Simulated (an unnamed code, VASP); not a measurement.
## AlN: VASP beside the unnamed code

The input INCAR:

```
SYSTEM = AlN
  PREC = Accurate
  ENCUT = 520
  EDIFF = 1E-6
  ISMEAR = -1
  SIGMA = 0.02
  LREAL = .FALSE.
  LASPH = .TRUE.
  NELM = 100
  ALGO = Normal
  ISIF = 2
  LWAVE = .FALSE.
  LCHARG = .FALSE.
  GGA = PS
  NBANDS = 16
```

File KPOINTS:

```
regular mesh
0
G
  11 11 6
  0 0 0
```

POSCAR

```
AlN
1.0
    3.1110021516     -0.0155550108     -0.0155550108
   -1.5689721103      2.7019843999     -0.0056935291
   -0.0248900000     -0.0248900000      4.9780000000
Al N
2 2
Direct
    0.3333333333      0.6666666667      0.0000000000
    0.6666666667      0.3333333333      0.5000000000
    0.3333333333      0.6666666667      0.3850000000
    0.6666666667      0.3333333333      0.8850000000
```

Input for the unnamed code:

```yaml
crystal:
  lattice:
    - [3.1110021516, -0.0155550108, -0.0155550108]
    - [-1.5689721103, 2.7019843999, -0.0056935291]
    - [-0.02489, -0.02489, 4.978]
  atoms:
    - { symbol: Al, position: [0.3333333333, 0.6666666667, 0.0] }
    - { symbol: Al, position: [0.6666666667, 0.3333333333, 0.5] }
    - { symbol: "N", position: [0.3333333333, 0.6666666667, 0.385] }
    - { symbol: "N", position: [0.6666666667, 0.3333333333, 0.885] }
kpoints:
  mp_grid: { grid: [11, 11, 6] }
  band_path:
    path:
      - [0.0, 0.0, 0.0]
      - [0.0, 0.0, 0.5]
      - [-0.5, 0.5, 0.0]
      - [0.0, 0.0, 0.0]
      - [0.0, -0.5, 0.0]
      - [-0.5, 0.0, 0.5]
      - [0.0, 0.0, 0.0]
      - [-0.5, 0.0, 0.0]
      - [0.0, -0.5, 0.5]
    npoints: 5
scf:
  occupations: { method: fermi_dirac, width: 0.02 }
hamiltonian:
  xc: pbesol
  pseudopotentials: { kind: all_electron, lapw: { basis_error: 0.001 } }
output:
  forces: true
  stress: true
  eigenvalues: true
```

Change from the starting cell: equal xy, yz and zx shear strains of -1 %.

Alike in both runs: task single point; functional PBEsol; k mesh 11 × 11 × 6; occupations fermi-dirac, width 0.02 eV; no spin polarisation.

```csv
,VASP,unnamed code
version,VASP 6.6.1,unnamed code
potentials or method,"VASP PAW PBE potentials, release 64 (Al, N), cutoff 520 eV","all-electron LAPW, scalar-relativistic"
```

The unnamed code gave:

* gap on the k mesh at the Fermi level (eV): 4.08
* pressure (GPa): 0.5
* traceless stress, the component that is largest in VASP (GPa): 1.77
* rms of the force components (eV/Å): 0.129

Question: What did VASP give for the same quantities?

Answer: gap on the k mesh at the Fermi level (eV): 4.08; pressure (GPa): 0.5; traceless stress, the component that is largest in VASP (GPa): 1.80; rms of the force components (eV/Å): 0.130.

VASP's potentials were made for PBE, not for PBEsol. Atom by atom the forces differ by 0.001 eV/Å (rms over components). The unnamed code ran all-electron here, and VASP with PAW potentials.

Cost of the runs:

- unnamed code: 95 s of wall time on 1 thread of an Intel Xeon 6975P-C (Granite Rapids), started by `dft run input.yaml --threads 1 --pin off --max-ram 6144MiB --backend cpu --events-out ev --progress --plain --runs-dir out`.

Each run was timed once on a shared host, so it is rough. A time includes anything else that the run computed. The unnamed code was a development build.
